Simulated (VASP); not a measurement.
VSi31 (a cell with a defect), 32 atoms in the cell. The cell holds a defect, 32 atoms: a = 9.412 Å, b = 9.412 Å, c = 9.412 Å, α = 109.47°, β = 109.47°, γ = 109.47°. 

```yaml
Program: VASP 6.6.1
Task: single point
Functional: PBEsol
Potentials_or_basis: VASP PAW PBE potentials, release 64 (V_sv, Si)
Cutoff: 520 eV
k_mesh: 3 × 3 × 3
Occupations: gaussian, width 0.02 eV
Spin: collinear spin, ferromagnetic start
Dipole_correction: no
Charge: 1
Further_INCAR_settings: LREAL = Auto; ALGO = Normal; EDIFF = 1e-06; NBANDS = 94; NELECT = 136.0
```

Potentials or basis: VASP PAW PBE potentials, release 64 (V_sv, Si).

The run is started by

```sh
$ cat potpaw_PBE.64/V_sv/POTCAR potpaw_PBE.64/Si/POTCAR > POTCAR
$ mpirun -np 4 vasp_std > vasp.out
```

Hardware: 4 MPI ranks on AMD EPYC 7571, on a shared host.

Q: How long does it take, and how much memory?

A: Wall time 42 min on 4 MPI ranks on AMD EPYC 7571, with other jobs on the host, peak memory 1.6 GiB a rank. Counts: scf iterations 17, k points 14.
